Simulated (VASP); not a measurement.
Al3Si2I:

```xyz
6
Lattice="5.4004 0.0000 0.0000 0.0000 5.4004 0.0000 0.0000 0.0000 5.1859" Properties=species:S:1:pos:R:3 pbc="T T T"
Al    2.7002    0.0000    2.5930
Al    0.0000    2.7002    2.5930
Al    0.0000    0.0000    0.0000
Si    2.7002    2.7002    0.0000
Si    0.0000    0.0000    2.5930
I     2.7002    2.7002    2.5930
```

The cell was generated, and may not be a known phase.

| Property | Result |
| --- | --- |
| Program | VASP 6.6.1 |
| Task | relaxation of cell and atoms |
| Functional | PBE |
| Potentials or basis | VASP PAW PBE potentials, release 64 (Al, Si, I) |
| Cutoff | 500 eV |
| k mesh | 2 × 2 × 3 |
| Occupations | gaussian, width 0.15 eV |
| Spin | no spin polarisation |

At the start: pressure 2.6 GPa; volume 25.21 Å³/atom.

Question: How do energy, volume and symmetry change on relaxing?

Answer: Over 3 steps the energy falls by 27.7 meV/atom and the volume is 27.68 Å³/atom (+9.8 %); space group P4/mmm (No. 123, to 0.1 Å) before and after.

Step by step:
```csv
step,energy change (eV),largest force (eV/Å),pressure (GPa),volume (Å³)
1,0.0000,0.0000,2.60,151.24
2,-0.1366,0.0000,0.91,160.33
3,-0.1663,0.0000,0.04,166.09
```

Final structure:
```xyz
6
Lattice="5.6552 0.0000 0.0000 0.0000 5.6552 0.0000 0.0000 0.0000 5.1934" Properties=species:S:1:pos:R:3 pbc="T T T"
Al    2.8276    0.0000    2.5967
Al    0.0000    2.8276    2.5967
Al    0.0000    0.0000    0.0000
Si    2.8276    2.8276    0.0000
Si    0.0000    0.0000    2.5967
I     2.8276    2.8276    2.5967
```

Caveat: the k points lie up to 0.56 Å⁻¹ apart in the final cell, too coarse for converged energies and pressures of a metal.

The PBE cell relaxation behind this (6 atoms in its input) took 56 s of wall time on one MPI rank of Intel Xeon 8481C. The command was `mpirun -np 1 vasp_std > vasp.out`. The host was shared with other jobs.
